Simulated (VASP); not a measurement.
Wanted: the native input for a VASP 6.6.1 run.

- Task: single point
- Functional: LDA
- Potentials or basis: VASP PAW LDA potentials, release 64 (Sn_d, Te)
- Cutoff: 500 eV
- k mesh: 6 × 6 × 6
- Occupations: gaussian, width 0.01 eV
- Spin: non-collinear spin, zero start, spin-orbit coupling
- Starting moments: [[0.0, 0.0, 0.0], [0.0, 0.0, 0.0]] μB
- Dipole correction: no
- Further INCAR settings: ALGO = Normal; EDIFF = 1e-06; NBANDS = 32

The structure of SnTe lies in POSCAR:

```
SnTe
1.0
    0.0000000000      3.1508500000      3.1508500000
    3.1508500000      0.0000000000      3.1508500000
    3.1508500000      3.1508500000      0.0000000000
Sn Te
1 1
Direct
    0.0000000000      0.0000000000      0.0000000000
    0.5000000000      0.5000000000      0.5000000000
```

The input as run:

INCAR

```
PREC     = Accurate       # precision mode
ENCUT    = 500            # plane-wave cutoff, eV
EDIFF    = 1E-6           # SCF threshold, eV
ISMEAR   = 0              # smearing method
SIGMA    = 0.01           # smearing width, eV
LREAL    = False          # projectors in reciprocal space
LASPH    = True           # aspherical terms in the spheres
NELM     = 200            # most SCF steps
ALGO     = Normal         # electronic algorithm
ISIF     = 2              # what is computed and relaxed
LWAVE    = False          # write WAVECAR
LCHARG   = False          # write CHGCAR
MAGMOM   = 0 0 0 0 0 0    # initial moments
LORBIT   = 11             # projections on sites
LSORBIT  = True           # spin-orbit coupling
GGA_COMPAT= False        
LORBMOM  = True         
GGA      = CA             # functional
NBANDS   = 32             # bands
```

KPOINTS

```
Automatic mesh
0
Gamma
  6 6 6
```

Potentials or basis: VASP PAW LDA potentials, release 64 (Sn_d, Te).

Launch:

```bash
$ cat potpaw_LDA.64/Sn_d/POTCAR potpaw_LDA.64/Te/POTCAR > POTCAR
$ mpirun -np 1 vasp_ncl > vasp.out
```

Results of the run:

* Pressure: -1.4 GPa
* Net moment: 0.00 μB per cell
* Valence electrons inside the program's atomic spheres: Sn 12.11; Te 3.39

Wall time 25 s on 1 thread of Intel Xeon 8481C, with other jobs on the host, peak memory 0.27 GiB.
